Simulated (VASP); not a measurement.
# FrCl (F-43m) in VASP: further runs, part 2 of 3

VASP 6.6.1.

## (3) Single point, PBE (65.61 Å³/atom)

This run uses another cell than the first one, of 65.61 Å³/atom.

INCAR reads:

```
  PREC = Accurate
  ENCUT = 500
  EDIFF = 1E-6
  ISMEAR = 0
  SIGMA = 0.05
  LREAL = F
  LASPH = T
  NELM = 120
  ALGO = Normal
  ISIF = 2
  LWAVE = F
  LCHARG = T
  GGA = PE
  LELF = T
  LVHAR = T
  NBANDS = 15
  GGA_COMPAT = F
```

KPOINTS reads:

```
Automatic mesh
0
Gamma
  4 4 4
```

POSCAR reads:

```
FrCl
1.0
    0.0000000000      4.0332555913      4.0332555913
    4.0332555913      0.0000000000      4.0332555913
    4.0332555913      4.0332555913      0.0000000000
Fr Cl
1 1
Direct
    0.0000000000      0.0000000000      0.0000000000
    0.2500000000      0.2500000000      0.2500000000
```

Potentials or basis: VASP PAW PBE potentials, release 64 (Fr_sv, Cl).

On the command line:

```
> cat potpaw_PBE.64/Fr_sv/POTCAR potpaw_PBE.64/Cl/POTCAR > POTCAR
> mpirun -np 1 vasp_std > vasp.out
```

OUTCAR:

```text
PREC = Accurate
   ENCUT = 500
   EDIFF = 1E-6
   ISMEAR = 0
   LREAL = F
   LASPH = T
   NELM = 120
   ISIF = 2
   GGA = PE

 ion  position               nearest neighbor table
   1  0.000  0.000  0.000-
   2  0.250  0.250  0.250-

  LATTYP: Found a face centered cubic cell.
 ALAT       =     8.0665111826

  Lattice vectors:

 A1 = (   0.0000000000,   4.0332555913,   4.0332555913)
 A2 = (   4.0332555913,   0.0000000000,   4.0332555913)
 A3 = (   4.0332555913,   4.0332555913,   0.0000000000)

Analysis of symmetry for initial positions (statically):
=====================================================================
 Subroutine PRICEL returns:
 Original cell was already a primitive cell.

 Routine SETGRP: Setting up the symmetry group for a
 face centered cubic supercell.

 Subroutine GETGRP returns: Found 24 space group operations
 (whereof 24 operations were pure point group operations)
 out of a pool of 48 trial point group operations.

The static configuration has the point symmetry T_d .

Analysis of symmetry for dynamics (positions and initial velocities):
=====================================================================
 Subroutine PRICEL returns:
 Original cell was already a primitive cell.

 Routine SETGRP: Setting up the symmetry group for a
 face centered cubic supercell.

 Subroutine GETGRP returns: Found 24 space group operations
 (whereof 24 operations were pure point group operations)
 out of a pool of 48 trial point group operations.

The dynamic configuration has the point symmetry T_d .

 Subroutine INISYM returns: Found 24 space group operations
 (whereof 24 operations are pure point group operations),
 and found     1 'primitive' translations

----------------------------------------------------------------------------------------
[... 101 lines left out ...]
   GGA     = PE    functional components
   LHFCALC =     F    Hartree Fock is set to
   AEXX    =    0.0000 exact exchange contribution
   IVDW    =     0    specifies the selected vdW correction
   LEPSILON=     F    determine dielectric tensor
   LRPA    =     F    only Hartree local field effects (RPA)
 non-spin polarized calculation
 Gauss-broadening in eV      SIGMA  =   0.05
  energy-cutoff  :      500.00
  volume of cell :      131.22
 maximum number of plane-waves:      3383
 NGX is ok and might be reduce to    42
   NGX = 21   NGY = 21   NGZ = 21

 number of electron      16.0000002 magnetization

 Free energy of the ion-electron system (eV)
  ---------------------------------------------------
  ext. energy  EPLUGINS =         0.00000000
  ---------------------------------------------------
  free energy    TOTEN  =        -6.20056627 eV

  energy without entropy =       -6.20056627  energy(sigma->0) =       -6.20056627

 E-fermi :  -2.3500     XC(G=0):  -5.7248

 val. band max:       -2.6037657753   @ k =   0.5000   0.5000   0.0000
 cond. band min:       1.2999574860   @ k =   0.0000   0.0000   0.0000
 fundamental gap:      3.9037232613
 Fermi energy:        -2.3500128493

 k-point     1 :       0.0000    0.0000    0.0000
  band No.  band energies     occupation
      1     -23.8994      2.00000
      2     -14.4282      2.00000
      3      -7.6808      2.00000
      4      -7.6808      2.00000
      5      -7.6808      2.00000
      6      -2.8417      2.00000
      7      -2.8417      2.00000
      8      -2.8417      2.00000
      9       1.3000      0.00000
     10       5.1623      0.00000
     11       5.1623      0.00000
     12       5.6745      0.00000
     13       5.6745      0.00000
     14       5.6745      0.00000
[... 113 lines left out ...]
      2     -14.4647      2.00000
      3      -7.8244      2.00000
      4      -7.7864      2.00000
      5      -7.6152      2.00000
      6      -2.9365      2.00000
      7      -2.6790      2.00000
      8      -2.6048      2.00000
      9       3.3422      0.00000
     10       3.5942      0.00000
     11       5.0486      0.00000
     12       5.7364      0.00000
     13       5.8672      0.00000
     14       6.1662      0.00000
     15       6.9565      0.00000

------------------------ aborting loop because EDIFF is reached ----------------------------------------

  FORCE on cell =-STRESS in cart. coord.  units (eV):
  Direction    XX          YY          ZZ          XY          YZ          ZX
  --------------------------------------------------------------------------------------
  -------------------------------------------------------------------------------------
  Total       -0.2009022     -0.2009022     -0.2009022      0.0000000      0.0000000      0.0000000
  in kB       -2.4530030     -2.4530030     -2.4530030      0.0000000      0.0000000      0.0000000
  external PRESSURE =      -2.4530030 kB  Pullay stress =       0.0000000 kB

 VOLUME and BASIS-vectors are now :
 -----------------------------------------------------------------------------
  energy-cutoff  :      500.00
  volume of cell :      131.22
      direct lattice vectors                 reciprocal lattice vectors
     0.000000000  4.033255591  4.033255591    -0.123969332  0.123969332  0.123969332
     4.033255591  0.000000000  4.033255591     0.123969332 -0.123969332  0.123969332
     4.033255591  4.033255591  0.000000000     0.123969332  0.123969332 -0.123969332

 POSITION                                       TOTAL-FORCE (eV/Angst)
 -----------------------------------------------------------------------------------
      0.00000      0.00000      0.00000         0.000000      0.000000      0.000000
      2.01663      2.01663      2.01663        -0.000000     -0.000000     -0.000000
 -----------------------------------------------------------------------------------
    total drift:                               -0.000000     -0.000000     -0.000000

  FREE ENERGIE OF THE ION-ELECTRON SYSTEM (eV)
  ---------------------------------------------------
  free  energy   TOTEN  =        -6.2005662730 eV

  energy  without entropy=       -6.2005662730  energy(sigma->0) =       -6.20056627
```

Run time: 64 s. Hardware: 1 thread of Intel Xeon 8259CL, shared host; peak memory 0.25 GiB.

What came out:

* Free energy: -6.2006 eV
* Pressure: -0.2 GPa
* Band gap on the k mesh: 3.90 eV (least direct gap 4.14 eV)

Caveat: spin-orbit coupling is left out, which moves the levels of the heavy elements.

## (4) Single point, PBE (69.06 Å³/atom)

This run uses another cell than the first one, of 69.06 Å³/atom.

INCAR: that of step 3 with these lines changed.

```diff
@@ -11,6 +11,4 @@
   LWAVE = F
-  LCHARG = T
+  LCHARG = F
   GGA = PE
-  LELF = T
-  LVHAR = T
   NBANDS = 15
```

KPOINTS is that of step 3.

POSCAR reads:

```
FrCl
1.0
    0.0000000000      4.1028081490      4.1028081490
    4.1028081490      0.0000000000      4.1028081490
    4.1028081490      4.1028081490      0.0000000000
Fr Cl
1 1
Direct
    0.0000000000      0.0000000000      0.0000000000
    0.2500000000      0.2500000000      0.2500000000
```

Potentials or basis: VASP PAW PBE potentials, release 64 (Fr_sv, Cl).

On the command line:

```
> cat potpaw_PBE.64/Fr_sv/POTCAR potpaw_PBE.64/Cl/POTCAR > POTCAR
> mpirun -np 1 vasp_std > vasp.out
```

OUTCAR:

```text
PREC = Accurate
   ENCUT = 500
   EDIFF = 1E-6
   ISMEAR = 0
   LREAL = F
   LASPH = T
   NELM = 120
   ISIF = 2
   GGA = PE

 ion  position               nearest neighbor table
   1  0.000  0.000  0.000-
   2  0.250  0.250  0.250-

  LATTYP: Found a face centered cubic cell.
 ALAT       =     8.2056162980

  Lattice vectors:

 A1 = (   0.0000000000,   4.1028081490,   4.1028081490)
 A2 = (   4.1028081490,   0.0000000000,   4.1028081490)
 A3 = (   4.1028081490,   4.1028081490,   0.0000000000)

Analysis of symmetry for initial positions (statically):
=====================================================================
 Subroutine PRICEL returns:
 Original cell was already a primitive cell.

 Routine SETGRP: Setting up the symmetry group for a
 face centered cubic supercell.

 Subroutine GETGRP returns: Found 24 space group operations
 (whereof 24 operations were pure point group operations)
 out of a pool of 48 trial point group operations.

The static configuration has the point symmetry T_d .

Analysis of symmetry for dynamics (positions and initial velocities):
=====================================================================
 Subroutine PRICEL returns:
 Original cell was already a primitive cell.

 Routine SETGRP: Setting up the symmetry group for a
 face centered cubic supercell.

 Subroutine GETGRP returns: Found 24 space group operations
 (whereof 24 operations were pure point group operations)
 out of a pool of 48 trial point group operations.

The dynamic configuration has the point symmetry T_d .

 Subroutine INISYM returns: Found 24 space group operations
 (whereof 24 operations are pure point group operations),
 and found     1 'primitive' translations

----------------------------------------------------------------------------------------

                                     Primitive cell
[... 100 lines left out ...]
   LHFCALC =     F    Hartree Fock is set to
   AEXX    =    0.0000 exact exchange contribution
   IVDW    =     0    specifies the selected vdW correction
   LEPSILON=     F    determine dielectric tensor
   LRPA    =     F    only Hartree local field effects (RPA)
 non-spin polarized calculation
 Gauss-broadening in eV      SIGMA  =   0.05
  energy-cutoff  :      500.00
  volume of cell :      138.13
 maximum number of plane-waves:      3521
   NGX = 21   NGY = 21   NGZ = 21

 number of electron      16.0000001 magnetization

 Free energy of the ion-electron system (eV)
  ---------------------------------------------------
  ext. energy  EPLUGINS =         0.00000000
  ---------------------------------------------------
  free energy    TOTEN  =        -6.18414080 eV

  energy without entropy =       -6.18414080  energy(sigma->0) =       -6.18414080

 E-fermi :  -2.4403     XC(G=0):  -5.5620

 val. band max:       -2.7327936342   @ k =   0.5000   0.5000   0.0000
 cond. band min:       1.1104663037   @ k =   0.0000   0.0000   0.0000
 fundamental gap:      3.8432599379
 Fermi energy:        -2.4402735183

 k-point     1 :       0.0000    0.0000    0.0000
  band No.  band energies     occupation
      1     -24.1502      2.00000
      2     -14.5151      2.00000
      3      -7.9201      2.00000
      4      -7.9201      2.00000
      5      -7.9201      2.00000
      6      -2.9289      2.00000
      7      -2.9289      2.00000
      8      -2.9289      2.00000
      9       1.1105      0.00000
     10       4.9338      0.00000
     11       4.9338      0.00000
     12       5.3862      0.00000
     13       5.3862      0.00000
     14       5.3862      0.00000
[... 113 lines left out ...]
      2     -14.5432      2.00000
      3      -8.0366      2.00000
      4      -8.0046      2.00000
      5      -7.8699      2.00000
      6      -3.0188      2.00000
      7      -2.8002      2.00000
      8      -2.7330      2.00000
      9       3.1479      0.00000
     10       3.4091      0.00000
     11       4.6950      0.00000
     12       5.4065      0.00000
     13       5.5473      0.00000
     14       5.8463      0.00000
     15       6.5988      0.00000

------------------------ aborting loop because EDIFF is reached ----------------------------------------

  FORCE on cell =-STRESS in cart. coord.  units (eV):
  Direction    XX          YY          ZZ          XY          YZ          ZX
  --------------------------------------------------------------------------------------
  -------------------------------------------------------------------------------------
  Total       -0.4739501     -0.4739501     -0.4739501      0.0000000      0.0000000      0.0000000
  in kB       -5.4975551     -5.4975551     -5.4975551      0.0000000      0.0000000      0.0000000
  external PRESSURE =      -5.4975551 kB  Pullay stress =       0.0000000 kB

 VOLUME and BASIS-vectors are now :
 -----------------------------------------------------------------------------
  energy-cutoff  :      500.00
  volume of cell :      138.13
      direct lattice vectors                 reciprocal lattice vectors
     0.000000000  4.102808149  4.102808149    -0.121867751  0.121867751  0.121867751
     4.102808149  0.000000000  4.102808149     0.121867751 -0.121867751  0.121867751
     4.102808149  4.102808149  0.000000000     0.121867751  0.121867751 -0.121867751

 POSITION                                       TOTAL-FORCE (eV/Angst)
 -----------------------------------------------------------------------------------
      0.00000      0.00000      0.00000         0.000000      0.000000      0.000000
      2.05140      2.05140      2.05140        -0.000000     -0.000000     -0.000000
 -----------------------------------------------------------------------------------
    total drift:                                0.000000      0.000000     -0.000000

  FREE ENERGIE OF THE ION-ELECTRON SYSTEM (eV)
  ---------------------------------------------------
  free  energy   TOTEN  =        -6.1841408042 eV

  energy  without entropy=       -6.1841408042  energy(sigma->0) =       -6.18414080
```

OSZICAR:

```text
N       E                     dE             d eps       ncg     rms          rms(c)
DAV:   1     0.104603290808E+03    0.10460E+03   -0.54300E+03   240   0.803E+02
DAV:   2     0.635217999153E+01   -0.98251E+02   -0.90007E+02   380   0.151E+02
DAV:   3    -0.665109680613E+01   -0.13003E+02   -0.12941E+02   338   0.619E+01
DAV:   4    -0.694429180084E+01   -0.29319E+00   -0.29314E+00   384   0.983E+00
DAV:   5    -0.694974192057E+01   -0.54501E-02   -0.54500E-02   368   0.121E+00    0.291E+00
DAV:   6    -0.626380069440E+01    0.68594E+00   -0.93867E-01   303   0.461E+00    0.191E+00
DAV:   7    -0.616300751159E+01    0.10079E+00   -0.33927E-01   282   0.245E+00    0.151E+00
DAV:   8    -0.617237852006E+01   -0.93710E-02   -0.29893E-02   316   0.953E-01    0.398E-01
DAV:   9    -0.617992488047E+01   -0.75464E-02   -0.10935E-02   247   0.543E-01    0.262E-01
DAV:  10    -0.618366277307E+01   -0.37379E-02   -0.15876E-03   264   0.278E-01    0.114E-01
DAV:  11    -0.618412385558E+01   -0.46108E-03   -0.46716E-04   240   0.154E-01    0.397E-02
DAV:  12    -0.618414183140E+01   -0.17976E-04   -0.58529E-05   282   0.696E-02    0.156E-02
DAV:  13    -0.618414055691E+01    0.12745E-05   -0.14288E-05   303   0.260E-02    0.105E-02
DAV:  14    -0.618414080423E+01   -0.24732E-06   -0.31913E-06   275   0.878E-03
   1 F= -.61841408E+01 E0= -.61841408E+01  d E =-.706112E-17
```

Run time: 71 s. Hardware: 1 thread of Intel Xeon 8259CL, shared host; peak memory 0.26 GiB.

Results:

```yaml
Free_energy: -6.1841 eV
Pressure: -0.5 GPa
Band_gap_on_the_k_mesh: 3.84 eV (least direct gap 4.04 eV)
```

Caveat: spin-orbit coupling is left out, which moves the levels of the heavy elements.

(Part 2 of 3 ends here.)
